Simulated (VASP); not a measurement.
# CdTe (F-43m) in VASP: notebook, part 2 of 2

VASP 6.6.1. Earlier steps stand in the parts before.

### 3 Dielectric tensor, LDA

INCAR reads:

```
  PREC = Accurate
  ENCUT = 520
  EDIFF = 1E-8
  ISMEAR = 0
  SIGMA = 0.01
  LREAL = F
  LASPH = T
  NELM = 100
  ALGO = Normal
  ISIF = 2
  LWAVE = F
  LCHARG = F
  LEPSILON = T
```

KPOINTS reads:

```
Automatic mesh
0
Gamma
  7 7 7
```

POSCAR reads:

```
CdTe
1.0
    0.0000000000      3.2050000000      3.2050000000
    3.2050000000      0.0000000000      3.2050000000
    3.2050000000      3.2050000000      0.0000000000
Te Cd
1 1
Direct
    0.7500000000      0.7500000000      0.7500000000
    0.0000000000      0.0000000000      0.0000000000
```

Potentials or basis: VASP PAW LDA potentials, release 64 (Te, Cd).

On the command line:

```
$ cat potpaw_LDA.64/Te/POTCAR potpaw_LDA.64/Cd/POTCAR > POTCAR
$ mpirun -np 1 vasp_std > vasp.out
```

OUTCAR:

```text
PREC = Accurate
   ENCUT = 520
   EDIFF = 1E-8
   ISMEAR = 0
   LREAL = F
   LASPH = T
   NELM = 100
   ISIF = 2
   LEPSILON = T

 ion  position               nearest neighbor table
   1  0.750  0.750  0.750-   2 2.78   2 2.78   2 2.78   2 2.78
   2  0.000  0.000  0.000-   1 2.78   1 2.78   1 2.78   1 2.78

  LATTYP: Found a face centered cubic cell.
 ALAT       =     6.4100000000

  Lattice vectors:

 A1 = (   0.0000000000,   3.2050000000,   3.2050000000)
 A2 = (   3.2050000000,   0.0000000000,   3.2050000000)
 A3 = (   3.2050000000,   3.2050000000,   0.0000000000)

Analysis of symmetry for initial positions (statically):
[... 559 lines left out ...]
    -0.00040  0.68671  0.00000
     0.68671 -0.00040  0.00000
     0.00000  0.00000  0.00010

 MACROSCOPIC STATIC DIELECTRIC TENSOR (including local field effects in DFT)
 ------------------------------------------------------
          14.211826    -0.000000    -0.000000
           0.000000    14.211826    -0.000000
          -0.000000     0.000000    14.211826
 ------------------------------------------------------

 PIEZOELECTRIC TENSOR (including local field effects)  for field in x, y, z        (e  Angst)
          XX          YY          ZZ          XY          YZ          ZX
  --------------------------------------------------------------------------------
  x    -0.00000     0.00000     0.00000     0.00000     2.85100     0.00000
  y     0.00000     0.00000     0.00000     0.00000     0.00000     2.85100
  z     0.00000     0.00000    -0.00000     2.85100     0.00000     0.00000

 PIEZOELECTRIC TENSOR (including local field effects)  for field in x, y, z        (C/m^2)
          XX          YY          ZZ          XY          YZ          ZX
  --------------------------------------------------------------------------------
  x    -0.00000     0.00000     0.00000     0.00000     0.69374     0.00000
  y     0.00000     0.00000     0.00000     0.00000     0.00000     0.69374
  z     0.00000     0.00000    -0.00000     0.69374     0.00000     0.00000

 BORN EFFECTIVE CHARGES (including local field effects) (in |e|, cummulative output)
 ---------------------------------------------------------------------------------
 ion    1
    1    -2.30108     0.00000     0.00000
    2     0.00000    -2.30108    -0.00000
    3    -0.00000     0.00000    -2.30108
 ion    2
    1     2.30108    -0.00000    -0.00000
    2    -0.00000     2.30108     0.00000
    3     0.00000    -0.00000     2.30108
```

It took 6.2 min on 1 thread of Intel Xeon Platinum 8259CL at 2.50GHz (Skylake/Cascade Lake), shared host; peak memory 0.3 GiB.

What came out:

| Quantity | Value |
| --- | --- |
| Band gap on the k mesh | 0.65 eV |
| Electronic dielectric tensor (diagonal) | 14.21 |
| Born charges (mean of the diagonal) | Te -2.30; Cd +2.30 e |

Electronic dielectric tensor:
```
14.21  0.00  0.00
 0.00 14.21  0.00
 0.00  0.00 14.21
```

Born effective charge tensors (e):
atom 1, Te
```
-2.30  0.00  0.00
 0.00 -2.30  0.00
 0.00  0.00 -2.30
```
atom 2, Cd
```
2.30 0.00 0.00
0.00 2.30 0.00
0.00 0.00 2.30
```

Caveat: the gap is small at this level, which inflates the dielectric constant; spin-orbit coupling is left out, which moves the levels of the heavy elements.

### 4 Dielectric tensor, PBEsol

INCAR reads:

```
SYSTEM = CdTe
PREC = Accurate
ENCUT = 520
EDIFF = 1E-8
ISMEAR = 0
SIGMA = 0.01
LREAL = .FALSE.
LASPH = .TRUE.
NELM = 60
ALGO = Normal
ISIF = 2
LWAVE = .FALSE.
LCHARG = .FALSE.
GGA = PS
LEPSILON = .TRUE.
```

KPOINTS reads:

```
regular mesh
0
G
  7 7 7
  0 0 0
```

POSCAR is that of step 3.

Potentials or basis: VASP PAW PBE potentials, release 64 (Te, Cd).

On the command line:

```
$ cat potpaw_PBE.64/Te/POTCAR potpaw_PBE.64/Cd/POTCAR > POTCAR
$ mpirun -np 1 vasp_std > vasp.out
```

OUTCAR:

```text
SYSTEM = CdTe
   PREC = Accurate
   ENCUT = 520
   EDIFF = 1E-8
   ISMEAR = 0
   LREAL = .FALSE.
   LASPH = .TRUE.
   NELM = 60
   ISIF = 2
   GGA = PS
   LEPSILON = .TRUE.

 ion  position               nearest neighbor table
   1  0.750  0.750  0.750-   2 2.78   2 2.78   2 2.78   2 2.78
   2  0.000  0.000  0.000-   1 2.78   1 2.78   1 2.78   1 2.78

  LATTYP: Found a face centered cubic cell.
 ALAT       =     6.4100000000

  Lattice vectors:

 A1 = (   0.0000000000,   3.2050000000,   3.2050000000)
 A2 = (   3.2050000000,   0.0000000000,   3.2050000000)
 A3 = (   3.2050000000,   3.2050000000,   0.0000000000)

Analysis of symmetry for initial positions (statically):
=====================================================================
 Subroutine PRICEL returns:
 Original cell was already a primitive cell.

 Routine SETGRP: Setting up the symmetry group for a
 face centered cubic supercell.

[... 534 lines left out ...]

 Free energy of the ion-electron system (eV)
  ---------------------------------------------------
  ---------------------------------------------------
  free energy    TOTEN  =        -2.13966722 eV

  energy without entropy =       -2.13966722

------------------------ aborting loop because EDIFF is reached ----------------------------------------

 PIEZOELECTRIC TENSOR FIELD DIRECTION 3  (e Angst)
 -----------------------------------------------------------------------------
    -0.00159  2.68240  0.00000           (  0.00001 -0.08113  0.00000)
     2.68240 -0.00159  0.00000           ( -0.08113  0.00001  0.00000)
     0.00000  0.00000  0.00022           (  0.00000  0.00000 -0.00000)

 PIEZOELECTRIC TENSOR FIELD DIRECTION 3  (C/m^2)
 -----------------------------------------------------------------------------
    -0.00039  0.65271  0.00000
     0.65271 -0.00039  0.00000
     0.00000  0.00000  0.00005

 MACROSCOPIC STATIC DIELECTRIC TENSOR (including local field effects in DFT)
 ------------------------------------------------------
          12.089814    -0.000000     0.000000
           0.000000    12.089814    -0.000000
           0.000000     0.000000    12.089814
 ------------------------------------------------------

 PIEZOELECTRIC TENSOR (including local field effects)  for field in x, y, z        (e  Angst)
          XX          YY          ZZ          XY          YZ          ZX
  --------------------------------------------------------------------------------
  x     0.00000     0.00000     0.00000     0.00000     2.71064     0.00000
  y     0.00000    -0.00000     0.00000     0.00000     0.00000     2.71064
  z     0.00000    -0.00000     0.00000     2.71064     0.00000     0.00000

 PIEZOELECTRIC TENSOR (including local field effects)  for field in x, y, z        (C/m^2)
          XX          YY          ZZ          XY          YZ          ZX
  --------------------------------------------------------------------------------
  x     0.00000     0.00000     0.00000     0.00000     0.65958     0.00000
  y     0.00000    -0.00000     0.00000     0.00000     0.00000     0.65958
  z     0.00000    -0.00000     0.00000     0.65958     0.00000     0.00000

 BORN EFFECTIVE CHARGES (including local field effects) (in |e|, cummulative output)
 ---------------------------------------------------------------------------------
 ion    1
    1    -2.25982     0.00000     0.00000
    2     0.00000    -2.25982     0.00000
    3     0.00000     0.00000    -2.25982
 ion    2
    1     2.25982     0.00000     0.00000
    2     0.00000     2.25982     0.00000
    3     0.00000     0.00000     2.25982
```

It took 12 min on 1 thread of Intel Xeon 8259CL, shared host; peak memory 0.33 GiB.

What came out:

| Quantity | Value |
| --- | --- |
| Band gap on the k mesh | 0.76 eV |
| Electronic dielectric tensor (diagonal) | 12.09 |
| Born charges (mean of the diagonal) | Te -2.26; Cd +2.26 e |

Levels at points of the mesh, in eV from the valence-band top:
```tsv
k point	band 7	band 8	band 9	band 10	band 11	band 12
(0.00, 0.00, 0.00)	0.00	0.00	0.00	0.76	4.52	4.52
```

Electronic dielectric tensor:
```
12.09  0.00  0.00
 0.00 12.09  0.00
 0.00  0.00 12.09
```

Born effective charge tensors (e):
atom 1, Te
```
-2.26  0.00  0.00
 0.00 -2.26  0.00
 0.00  0.00 -2.26
```
atom 2, Cd
```
2.26 0.00 0.00
0.00 2.26 0.00
0.00 0.00 2.26
```

Caveat: the PAW data sets were made with another functional, which shifts forces and pressure a little; spin-orbit coupling is left out, which moves the levels of the heavy elements.

### 5 Elastic constants, PBE

INCAR reads:

```
SYSTEM = CdTe
PREC = Accurate
ENCUT = 600
EDIFF = 1E-8
ISMEAR = -1
SIGMA = 0.05
LREAL = .False.
LASPH = .True.
NELM = 100
ALGO = Normal
ISIF = 3
LWAVE = .False.
LCHARG = .True.
GGA = PE
NBANDS = 16
IBRION = 6
NFREE = 2
POTIM = 0.015
NSW = 1
```

KPOINTS reads:

```
Automatic mesh
0
Gamma
  5 5 5
  0 0 0
```

POSCAR is that of step 4.

On the command line:

```
$ cat potpaw_PBE.64/Te/POTCAR potpaw_PBE.64/Cd/POTCAR > POTCAR
$ mpirun -np 1 vasp_std > vasp.out
```

Run time: 3.2 min. Hardware: 1 thread of Intel Xeon 6975P-C (Granite Rapids), shared host; peak memory 0.26 GiB.

Results (log left out):

| Item | Value |
| --- | --- |
| Elastic constants C11, C12, C44 | 64, 51, 17 GPa |
| Voigt bulk modulus | 55 GPa |
| Highest phonon frequency at Γ, LO-TO splitting left out | 155 cm⁻¹ |

Phonon frequencies in cm⁻¹ (negative: imaginary):
```csv
q point,frequencies
"(0.000, 0.000, 0.000)",0 0 0 155 155 155
```

Elastic tensor in Voigt notation (GPa, in the Cartesian axes of the cell as first typed):
```
64 51 51  0  0  0
51 64 51  0  0  0
51 51 64  0  0  0
 0  0  0 17  0  0
 0  0  0  0 17  0
 0  0  0  0  0 17
```

Clamped-ion elastic tensor (GPa):
```
64 51 51  0  0  0
51 64 51  0  0  0
51 51 64  0  0  0
 0  0  0 46  0  0
 0  0  0  0 46  0
 0  0  0  0  0 46
```

On the elastic constants: the cell is under a pressure of 4.4 GPa, the mean of the first three numbers on the first "in kB" line of OUTCAR. By convention, VASP's IBRION = 6 tables give the curvature of the energy in logarithmic strain, while the moduli and stability follow from the slopes of stress against strain. In a stressed cell the two differ by the pressure in the nine constants of the upper-left block (C11, C12, …, C33). So 4.4 GPa was added to those nine, and the others, such as C44, are unchanged. That makes C11 64 GPa in place of 59, and the Voigt bulk modulus 55 GPa in place of 51.

Caveat: the cell is under stress, which shifts elastic constants; spin-orbit coupling is left out, which moves the levels of the heavy elements.

### 6 Elastic constants, LDA

INCAR reads:

```
PREC = Accurate
ENCUT = 600
EDIFF = 1E-8
ISMEAR = 0
SIGMA = 0.01
LREAL = F
LASPH = T
NELM = 80
ALGO = Normal
ISIF = 3
LWAVE = F
LCHARG = T
NBANDS = 16
IBRION = 6
NFREE = 2
POTIM = 0.015
NSW = 1
```

KPOINTS reads:

```
regular mesh
0
Gamma
  5 5 5
```

POSCAR is that of step 5.

Potentials or basis: VASP PAW LDA potentials, release 64 (Te, Cd).

On the command line:

```
$ cat potpaw_LDA.64/Te/POTCAR potpaw_LDA.64/Cd/POTCAR > POTCAR
$ mpirun -np 1 vasp_std > vasp.out
```

It took 4.5 min on 1 thread of Intel Xeon Platinum 8488C (Sapphire Rapids), shared host; peak memory 0.23 GiB.

It converged, with:

```yaml
Elastic_constants_C11_C12_C44: 60, 41, 21 GPa
Voigt_bulk_modulus: 47 GPa
Highest_phonon_frequency_at_Γ_LO-TO_splitting_left_out: 150 cm⁻¹
```

Phonon frequencies in cm⁻¹ (negative: imaginary):
```tsv
q point	frequencies
(0.000, 0.000, 0.000)	0 0 0 150 150 150
```

Elastic tensor in Voigt notation (GPa, in the Cartesian axes of the cell as first typed):
```
60 41 41  0  0  0
41 60 41  0  0  0
41 41 60  0  0  0
 0  0  0 21  0  0
 0  0  0  0 21  0
 0  0  0  0  0 21
```

Clamped-ion elastic tensor (GPa):
```
60 41 41  0  0  0
41 60 41  0  0  0
41 41 60  0  0  0
 0  0  0 42  0  0
 0  0  0  0 42  0
 0  0  0  0  0 42
```

On the elastic constants: here the cell is under a pressure of 0.28 GPa, so 0.28 GPa was added to the nine constants of the upper-left block (C11, C12, …, C33). That makes C11 60 GPa in place of 59.

Caveat: spin-orbit coupling is left out, which moves the levels of the heavy elements.

### 7 Overview

| task | level | potentials or basis | spin | k mesh | cutoff (eV) | smearing | tolerance level | purpose | route | dipole correction | ions in elastic constants | gap on the mesh (eV) |
| --- | --- | --- | --- | --- | --- | --- | --- | --- | --- | --- | --- | --- |
| band structure | LDA | VASP PAW LDA potentials, release 64 (Te, Cd) | non-collinear, zero start, SOC | 6 × 6 × 6 | 280 | gaussian 0.03 eV | standard | bands | fixed density (ICHARG 11) | - | - | - |
| dielectric tensor | LDA | VASP PAW LDA potentials, release 64 (Te, Cd) | off | 7 × 7 × 7 | 520 | gaussian 0.01 eV | - | - | - | no | - | 0.65 |
| dielectric tensor | PBEsol | VASP PAW PBE potentials, release 64 (Te, Cd) | off | 7 × 7 × 7 | 520 | gaussian 0.01 eV | - | - | - | no | - | 0.76 |
| elastic constants | PBE | VASP PAW PBE potentials, release 64 (Te, Cd) | off | 5 × 5 × 5 | 600 | fermi-dirac 0.05 eV | - | - | - | no | relaxed | - |
| elastic constants | LDA | VASP PAW LDA potentials, release 64 (Te, Cd) | off | 5 × 5 × 5 | 600 | gaussian 0.01 eV | - | - | - | no | relaxed | - |

Alike in all rows: cell as given.

Caveats: spin-orbit coupling is left out, which moves the levels of the heavy elements (at least some runs); the cutoff is under 1.25 times the usual one of these potentials, so pressure, stress and relaxed cells hold a basis-set (Pulay) error (at least some runs); the gap is small at this level, which inflates the dielectric constant (at least some runs); the PAW data sets were made with another functional, which shifts forces and pressure a little (at least some runs); the cell is under stress, which shifts elastic constants (at least some runs).

Absolute energies hang on the potentials; compare differences alone.
